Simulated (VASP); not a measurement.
Write the native input for VASP 6.6.1 that does the following.

| Quantity | Value |
| --- | --- |
| Task | single point |
| Functional | PBE |
| Potentials or basis | VASP PAW PBE potentials, release 64 (Al, Cd_sv_GW, O) |
| Cutoff | 700 eV |
| k mesh | 4 × 4 × 4 |
| Occupations | gaussian, width 0.1 eV |
| Spin | collinear spin, ferromagnetic start |
| Starting moments | [0.0, 0.0, 0.0, 1.0] μB |
| Dipole correction | no |
| Further INCAR settings | ALGO = Normal; EDIFF = 1e-06; NBANDS = 36 |

The structure of AlCd2O lies in POSCAR:

```
AlCd2O
1.0
    2.3685575300     -3.4535621700      0.0000000000
    2.3685575300      3.4535621700      0.0000000000
    0.0000000000      0.0000000000      4.5777688500
Al Cd O
1 2 1
Direct
    0.5000000000      0.5000000000      0.0000000000
    0.6950567500      0.3049432500      0.5000000000
    0.3049432500      0.6950567500      0.5000000000
    0.0000000000      0.0000000000      0.0000000000
```

The cell was generated, and may not be a known phase.

One way to write it, as run:

INCAR

```
PREC = Accurate
ENCUT = 700
EDIFF = 1E-6
ISMEAR = 0
SIGMA = 0.1
LREAL = False
LASPH = True
NELM = 200
ALGO = Normal
ISIF = 2
LWAVE = False
LCHARG = False
ISPIN = 2
MAGMOM = 0 0 0 1
LORBIT = 11
GGA = PE
NBANDS = 36
GGA_COMPAT = False
```

KPOINTS

```
Automatic mesh
0
Gamma
  4 4 4
```

Potentials or basis: VASP PAW PBE potentials, release 64 (Al, Cd_sv_GW, O).

The run is started by

```sh
$ cat potpaw_PBE.64/Al/POTCAR potpaw_PBE.64/Cd_sv_GW/POTCAR potpaw_PBE.64/O/POTCAR > POTCAR
$ mpirun -np 1 vasp_std > vasp.out
```

It gave:

```yaml
Pressure: 7.3 GPa
Largest_force: 0.663 eV/Å
Net_moment: 0.00 μB per cell
Valence_electrons_inside_the_program's_atomic_spheres: Al 0.71; Cd 17.78; O 4.78
```

Caveat: the k points lie up to 0.40 Å⁻¹ apart.

Wall time 3.5 min on 1 thread of Intel(R) Xeon(R) Platinum 8259CL CPU @ 2.50GHz (Skylake/Cascade Lake) (shared host), peak memory 0.35 GiB.
